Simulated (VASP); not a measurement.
# Ga2O3 (P1) in VASP: notebook

Ga2O3 is run at these levels: PBE; tasks: single point.

Everything below comes from runs of VASP 6.6.1. Logs are shortened: lines on timing, memory, paths and dates and some standing lists are left out, and cuts for length are marked.

### 1 The cell of the first run

The typed cell holds 10 atoms: a = 5.322 Å, b = 5.322 Å, c = 5.322 Å, α = 55.82°, β = 55.82°, γ = 55.82°.

### 2 Single point, PBE

INCAR reads:

```
SYSTEM = Ga2O3
PREC = Accurate
ENCUT = 520
EDIFF = 1E-7
ISMEAR = -1
SIGMA = 0.05
LREAL = .False.
LASPH = .True.
NELM = 100
ALGO = Normal
ISIF = 2
LWAVE = .False.
LCHARG = .False.
GGA = PE
NBANDS = 55
```

KPOINTS reads:

```
Automatic mesh
0
Gamma
  3 3 3
  0 0 0
```

POSCAR reads:

```
Ga2O3
1.0
    2.4912496600      1.4383236600      4.4776700000
   -2.4912496600      1.4383236600      4.4776700000
    0.0000000000     -2.8766473200      4.4776700000
Ga O
4 6
Direct
    0.3275383300      0.3730255000      0.4339260900
    0.1226850000      0.1996506100      0.1309869800
    0.6575711600      0.6681613400      0.6067828300
    0.8117986800      0.8606050300      0.8644208700
    0.5719675800      0.9374977000      0.2597667500
    0.2931015800      0.5446146900      0.8991745800
    0.9691647800      0.1972850700      0.5753189600
    0.4882741500      0.0028275800      0.7620414600
    0.7493726300      0.4250905300      0.0293894900
    0.0085261100      0.7912419500      0.4381919900
```

Potentials or basis: VASP PAW PBE potentials, release 64 (Ga_d, O).

Run with:

```
$ cat potpaw_PBE.64/Ga_d/POTCAR potpaw_PBE.64/O/POTCAR > POTCAR
$ mpirun -np 1 vasp_std > vasp.out
```

OUTCAR:

```text
SYSTEM = Ga2O3
   PREC = Accurate
   ENCUT = 520
   EDIFF = 1E-7
   ISMEAR = -1
   LREAL = .False.
   LASPH = .True.
   NELM = 100
   ISIF = 2
   GGA = PE

 ion  position               nearest neighbor table
   1  0.328  0.373  0.434-   8 1.89  10 1.90   9 2.09   7 2.16   5 2.37   3 2.77
   2  0.123  0.200  0.131-   9 1.87   6 1.95   7 2.02  10 2.04   8 2.11   5 2.27   4 2.76   4 2.88

   3  0.658  0.668  0.607-   5 1.71   6 1.87  10 1.89   8 1.92   9 2.06   7 2.13   4 2.72   1 2.77

   4  0.812  0.861  0.864-   8 1.72   7 1.85   5 1.89  10 2.05   9 2.12   6 2.18   3 2.72   2 2.76
                             2 2.88
   5  0.572  0.937  0.260-   3 1.71   4 1.89   2 2.27   1 2.37
   6  0.293  0.545  0.899-   3 1.87   2 1.95   4 2.18
   7  0.969  0.197  0.575-   4 1.85   2 2.02   3 2.13   1 2.16
   8  0.488  0.003  0.762-   4 1.72   1 1.89   3 1.92   2 2.11
   9  0.749  0.425  0.029-   2 1.87   3 2.06   1 2.09   4 2.12
  10  0.009  0.791  0.438-   3 1.89   1 1.90   2 2.04   4 2.05

  LATTYP: Found a trigonal (rhomboedric) cell.
 ALAT       =     5.3220887298
 COS(alpha) =     0.5617718432

  Lattice vectors:

 A1 = (   2.4912496600,   1.4383236600,   4.4776700000)
 A2 = (  -2.4912496600,   1.4383236600,   4.4776700000)
 A3 = (   0.0000000000,  -2.8766473200,   4.4776700000)

Analysis of symmetry for initial positions (statically):
=====================================================================
 Subroutine PRICEL returns:
 Original cell was already a primitive cell.

 Routine SETGRP: Setting up the symmetry group for a
 trigonal (rhombohedral) supercell.

 Subroutine GETGRP returns: Found  1 space group operations
 (whereof  1 operations were pure point group operations)
 out of a pool of 12 trial point group operations.

The static configuration has the point symmetry C_1 .

Analysis of symmetry for dynamics (positions and initial velocities):
=====================================================================
 Subroutine PRICEL returns:
 Original cell was already a primitive cell.

 Routine SETGRP: Setting up the symmetry group for a
 trigonal (rhombohedral) supercell.

 Subroutine GETGRP returns: Found  1 space group operations
 (whereof  1 operations were pure point group operations)
 out of a pool of 12 trial point group operations.

The dynamic configuration has the point symmetry C_1 .

 Subroutine INISYM returns: Found  1 space group operations
 (whereof  1 operations are pure point group operations),
 and found     1 'primitive' translations

----------------------------------------------------------------------------------------

                                     Primitive cell

  volume of cell :      96.2669

  direct lattice vectors                    reciprocal lattice vectors
     2.491249660  1.438323660  4.477670000     0.200702486  0.115875634  0.074443479
    -2.491249660  1.438323660  4.477670000    -0.200702486  0.115875634  0.074443479
     0.000000000 -2.876647320  4.477670000     0.000000000 -0.231751269  0.074443479

  length of vectors
     5.322088730  5.322088730  5.322088728     0.243414219  0.243414219  0.243414219

  position of ions in fractional coordinates (direct lattice)
     0.327538330  0.373025500  0.433926090
     0.122685000  0.199650610  0.130986980
     0.657571160  0.668161340  0.606782830
     0.811798680  0.860605030  0.864420870
     0.571967580  0.937497700  0.259766750
     0.293101580  0.544614690  0.899174580
     0.969164780  0.197285070  0.575318960
     0.488274150  0.002827580  0.762041460
     0.749372630  0.425090530  0.029389490
     0.008526110  0.791241950  0.438191990

  ion indices of the primitive-cell ions
   primitive index   ion index
                 1           1
                 2           2
                 3           3
                 4           4
                 5           5
                 6           6
                 7           7
                 8           8
                 9           9
                10          10

----------------------------------------------------------------------------------------

 KPOINTS: Automatic mesh

Automatic generation of k-mesh.
 Grid dimensions read from file:
 generate k-points for:    3    3    3

 Generating k-lattice:

  Cartesian coordinates                     Fractional coordinates (reciprocal lattice)
     0.066900829  0.038625211  0.024814493     0.333333333  0.000000000  0.000000000
    -0.066900829  0.038625211  0.024814493     0.000000000  0.333333333  0.000000000
     0.000000000 -0.077250423  0.024814493     0.000000000  0.000000000  0.333333333

  Length of vectors
     0.081138073  0.081138073  0.081138073

  Shift w.r.t. Gamma in fractional coordinates (k-lattice)
     0.000000000  0.000000000  0.000000000

 Subroutine IBZKPT returns following result:
 ===========================================

 Found     14 irreducible k-points:

 Following reciprocal coordinates:
            Coordinates               Weight
  0.000000  0.000000  0.000000      1.000000
  0.333333  0.000000 -0.000000      2.000000
  0.000000  0.333333 -0.000000      2.000000
 -0.000000 -0.000000  0.333333      2.000000
  0.333333  0.333333 -0.000000      2.000000
 -0.333333  0.000000 -0.333333      2.000000
 -0.000000  0.333333  0.333333      2.000000
 -0.333333  0.333333  0.000000      2.000000
  0.333333  0.000000 -0.333333      2.000000
 -0.000000 -0.333333  0.333333      2.000000
  0.333333  0.333333  0.333333      2.000000
 -0.333333  0.333333  0.333333      2.000000
  0.333333 -0.333333  0.333333      2.000000
  0.333333  0.333333 -0.333333      2.000000
   k-points           NKPTS =     14   k-points in BZ     NKDIM =     14   number of bands    NBANDS=     55
   number of dos      NEDOS =    301   number of ions     NIONS =     10
   total plane-waves  NPLWV =  64000
   dimension x,y,z NGX =    40 NGY =   40 NGZ =   40
   dimension x,y,z NGXF=    80 NGYF=   80 NGZF=   80
   ions per type =               4   6
   NGX,Y,Z   is equivalent  to a cutoff of  12.49, 12.49, 12.49 a.u.
   NGXF,Y,Z  is equivalent  to a cutoff of  24.99, 24.99, 24.99 a.u.
 SYSTEM =  Ga2O3
   PREC   = accura    normal or accurate (medium, high low for compatibility)
   ISTART =      0    job   : 0-new  1-cont  2-samecut
   ICHARG =      2    charge: 1-file 2-atom 10-const
   ISPIN  =      1    spin polarized calculation?
   LNONCOLLINEAR =      F non collinear calculations
   LSORBIT =      F    spin-orbit coupling
   LASPH  =      T    aspherical Exc in radial PAW
   ENCUT  =  520.0 eV  38.22 Ry    6.18 a.u.   9.90  9.90  9.90*2*pi/ulx,y,z
   NELM   =    100;   NELMIN=  2; NELMDL= -5     # of ELM steps
   EDIFF  = 0.1E-06   stopping-criterion for ELM
   LREAL  =      F    real-space projection
   EDIFFG = 0.1E-05   stopping-criterion for IOM
   NSW    =      0    number of steps for IOM
   IBRION =     -1    ionic relax: 0-MD 1-quasi-New 2-CG
   NFREE  =      0    steps in history (QN), initial steepest desc. (CG)
   ISIF   =      2    stress and relaxation
   ISYM   =      2    0-nonsym 1-usesym 2-fastsym
   POTIM  = 0.5000    time-step for ionic-motion
   TEBEG  =    0.0;   TEEND  =   0.0 temperature during run
   PSTRESS=    0.0 pullay stress
   NELECT =      88.0000    total number of electrons
   NUPDOWN=      -1.0000    fix difference up-down
   EMIN   =  10.00;   EMAX   =-10.00  energy-range for DOS
   EFERMI =   0.00;   METHOD = LEGACY
   ISMEAR =    -1;   SIGMA  =   0.05  broadening in eV -4-tet -1-fermi 0-gaus
   EFERMI_NEDOS =   21; number of points for ismear=-14 and -15
   IALGO  =     38    algorithm
   IMIX   =      4    mixing-type and parameters
     AMIX     =   0.40;   BMIX     =  1.00
     AMIX_MAG =   1.60;   BMIX_MAG =  1.00
  volume/ion in A,a.u.               =       9.63        64.96
  Fermi-wavevector in a.u.,A,eV,Ry     =   1.588827  3.002448 34.346162  2.524372
  Thomas-Fermi vector in A             =   2.687771
   LORBIT       =      0    0 simple, 1 ext, 2 COOP (PROOUT), +10 PAW based schemes
   GGA     = PE    functional components
   LHFCALC =     F    Hartree Fock is set to
   AEXX    =    0.0000 exact exchange contribution
   IVDW    =     0    specifies the selected vdW correction
   LEPSILON=     F    determine dielectric tensor
   LRPA    =     F    only Hartree local field effects (RPA)
 non-spin polarized calculation
  energy-cutoff  :      520.00
  volume of cell :       96.27
 maximum number of plane-waves:      2601
   NGX = 19   NGY = 19   NGZ = 19

 number of electron      88.0000001 magnetization

 Free energy of the ion-electron system (eV)
  ---------------------------------------------------
  ext. energy  EPLUGINS =         0.00000000
  ---------------------------------------------------
  free energy    TOTEN  =       -55.62619559 eV

  energy without entropy =      -55.62619558  energy(sigma->0) =      -55.62619558

 E-fermi :   5.9673     XC(G=0): -12.2155

 val. band max:        5.0467062457   @ k =   0.0000   0.0000   0.0000
 cond. band min:       6.8447270675   @ k =   0.0000   0.0000   0.0000
 fundamental gap:      1.7980208217
 Fermi energy:         5.9672527611

 k-point     1 :       0.0000    0.0000    0.0000
  band No.  band energies     occupation
      1     -15.0473      2.00000
      2     -13.2886      2.00000
      3     -12.7246      2.00000
      4     -12.3177      2.00000
      5     -12.1644      2.00000
      6     -11.6766      2.00000
[... 47 lines left out ...]
     54      16.1111      0.00000
     55      16.8614      0.00000

 k-point     2 :       0.3333    0.0000   -0.0000
  band No.  band energies     occupation
      1     -14.7489      2.00000
      2     -13.4245      2.00000
      3     -12.7709      2.00000
      4     -12.4899      2.00000
      5     -12.1527      2.00000
      6     -11.7751      2.00000
[... 47 lines left out ...]
     54      16.7324      0.00000
     55      16.9131      0.00000

 k-point     3 :       0.0000    0.3333   -0.0000
  band No.  band energies     occupation
      1     -14.7590      2.00000
      2     -13.3053      2.00000
      3     -12.8958      2.00000
      4     -12.4497      2.00000
      5     -12.2361      2.00000
      6     -11.7473      2.00000
[... 572 lines left out ...]
 k-point    13 :       0.3333   -0.3333    0.3333
  band No.  band energies     occupation
      1     -14.6152      2.00000
      2     -13.2223      2.00000
      3     -12.9831      2.00000
      4     -12.6366      2.00000
      5     -12.2135      2.00000
      6     -11.8064      2.00000
[... 47 lines left out ...]
     54      16.4817      0.00000
     55      17.1491      0.00000

 k-point    14 :       0.3333    0.3333   -0.3333
  band No.  band energies     occupation
      1     -14.6408      2.00000
      2     -13.2451      2.00000
      3     -12.8403      2.00000
      4     -12.7311      2.00000
      5     -12.2154      2.00000
      6     -11.7788      2.00000
[... 47 lines left out ...]
     54      16.5808      0.00000
     55      17.2086      0.00000

------------------------ aborting loop because EDIFF is reached ----------------------------------------

  FORCE on cell =-STRESS in cart. coord.  units (eV):
  Direction    XX          YY          ZZ          XY          YZ          ZX
  --------------------------------------------------------------------------------------
  -------------------------------------------------------------------------------------
  Total       15.5123941      9.8602125     13.6507837     -2.3138230     -2.0558111      5.1968483
  in kB      258.1738210    164.1041812    227.1909128    -38.5091119    -34.2150034     86.4914965
  external PRESSURE =     216.4896383 kB  Pullay stress =       0.0000000 kB

 VOLUME and BASIS-vectors are now :
 -----------------------------------------------------------------------------
  energy-cutoff  :      520.00
  volume of cell :       96.27
      direct lattice vectors                 reciprocal lattice vectors
     2.491249660  1.438323660  4.477670000     0.200702486  0.115875634  0.074443479
    -2.491249660  1.438323660  4.477670000    -0.200702486  0.115875634  0.074443479
     0.000000000 -2.876647320  4.477670000     0.000000000 -0.231751269  0.074443479

 POSITION                                       TOTAL-FORCE (eV/Angst)
 -----------------------------------------------------------------------------------
     -0.11332     -0.24061      5.07987         0.839075      2.051127     -1.627179
     -0.19174      0.08682      2.02983         1.787147     -1.196730      1.050460
     -0.02638      0.16133      8.65317         2.210357     -3.631160     -1.420437
     -0.12159     -0.08118     11.35906         3.503006     -0.188945      4.364076
     -0.91063      1.42384      7.92204        -1.744285      2.673253     -2.902393
     -0.62658     -1.38170      7.77722        -1.556152     -2.017640     -1.692989
      1.92295      0.02274      7.79907        -1.862215      2.703631      1.679064
      1.20937     -1.48576      5.61116        -6.422796     -0.727608     -1.699586
      0.80787      1.60471      5.39045        -0.292097     -1.162117      1.745822
     -1.94994     -0.11020      5.54318         3.537960      1.496188      0.503160
 -----------------------------------------------------------------------------------
    total drift:                                0.000284     -0.000088      0.000936

  FREE ENERGIE OF THE ION-ELECTRON SYSTEM (eV)
  ---------------------------------------------------
  free  energy   TOTEN  =       -55.6261955859 eV

  energy  without entropy=      -55.6261955824  energy(sigma->0) =      -55.62619558
```

Wall time 1.8 min (1 thread of Intel Xeon Platinum 8259CL at 2.50GHz (Skylake/Cascade Lake), shared host); peak memory 0.26 GiB.

Results:

| Property | Result |
| --- | --- |
| Free energy | -55.6262 eV |
| Pressure | 21.6 GPa |
| Largest force | 6.684 eV/Å |
| Band gap on the k mesh | 1.80 eV |

Forces on the atoms (eV/Å):
```
Ga   0.839  2.051 -1.627
Ga   1.787 -1.197  1.050
Ga   2.210 -3.631 -1.420
Ga   3.503 -0.189  4.364
O   -1.744  2.673 -2.902
O   -1.556 -2.018 -1.693
O   -1.862  2.704  1.679
O   -6.423 -0.728 -1.700
O   -0.292 -1.162  1.746
O    3.538  1.496  0.503
```

Caveat: the k points lie up to 0.51 Å⁻¹ apart; forces of over 1 eV/Å act on the atoms, so gaps and moduli don't describe the material at rest. Expect the measured gap to be larger: semilocal functionals such as PBE lack the derivative discontinuity.

(Continued in part 2 of 2.)
